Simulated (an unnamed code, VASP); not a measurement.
# GaN in VASP and in the unnamed code

INCAR

```
SYSTEM = GaN
ALGO = Normal
EDIFF = 1E-6
ENCUT = 520
GGA = PE
ISIF = 2
ISMEAR = 0
LASPH = .True.
LCHARG = .True.
LELF = .True.
LREAL = .False.
LVHAR = .True.
LWAVE = .False.
NBANDS = 26
NELM = 100
PREC = Accurate
SIGMA = 0.05
```

File KPOINTS:

```
k-points
0
Gamma
  12 12 6
  0 0 0
```

File POSCAR:

```
GaN
1.0
    3.1799996605      0.0000000000      0.0000000000
   -1.5899998303      2.7539604900      0.0000000000
    0.0000000000      0.0000000000      5.1660000000
Ga N
2 2
Direct
    0.3309642886      0.6666666667      0.0000000000
    0.6642976220      0.3333333333      0.5000000000
    0.3451257874      0.6666666667      0.3750000000
    0.6784591208      0.3333333333      0.8750000000
```

Input for the unnamed code:

```yaml
crystal:
  lattice:
    - [3.1799996605, 0.0, 0.0]
    - [-1.5899998303, 2.75396049, 0.0]
    - [0.0, 0.0, 5.166]
  atoms:
    - { symbol: Ga, position: [0.3309642886, 0.6666666667, 0.0] }
    - { symbol: Ga, position: [0.664297622, 0.3333333333, 0.5] }
    - { symbol: "N", position: [0.3451257874, 0.6666666667, 0.375] }
    - { symbol: "N", position: [0.6784591208, 0.3333333333, 0.875] }
basis:
  ecutwfc: 420
kpoints:
  mp_grid: { grid: [12, 12, 6] }
hamiltonian:
  xc: pbe
scf:
  occupations: { method: gaussian, width: 0.05 }
output:
  forces: true
  stress: true
  eigenvalues: true
```

Change from the starting cell: mode 7 (547.4 1/cm) frozen in, largest displacement +0.037 Å.

Alike in both runs: task single point; functional PBE; k mesh 12 × 12 × 6; occupations gaussian, width 0.05 eV; no spin polarisation.

```csv
,VASP,unnamed code
version,VASP 6.6.1,unnamed code
potentials or method,"VASP PAW PBE potentials, release 64 (Ga_d, N)","scalar-relativistic, plane waves, PAW"
plane-wave cutoff (eV),520,420
valence electrons in the cell,36,36
```

```tsv
	VASP	unnamed code	unnamed code less VASP
gap on the k mesh at the Fermi level (eV)	1.94	1.93	-0.008
least direct gap on the mesh (eV)	1.94	1.93	-0.008
pressure (GPa)	7.6	7.5	-0.06
traceless stress, the component that is largest in VASP (GPa)	1.85	1.89	+0.040
rms of the force components (eV/Å)	0.336	0.342	+0.0051
```

Atom by atom the forces differ by 0.005 eV/Å (rms over components).

Cost of the runs:

- unnamed code: 8.3 s of wall time on 2 threads of an Arm Neoverse V2, started by `dft run input.yaml --threads 2 --pin off --max-ram 5120MiB --backend cpu --events-out ev --progress --plain --runs-dir out`.

Each time is that of a single run on a shared host, so it is rough. A run may also have computed things that aren't shown. The unnamed code was a development build. These times show the scale of the cost.
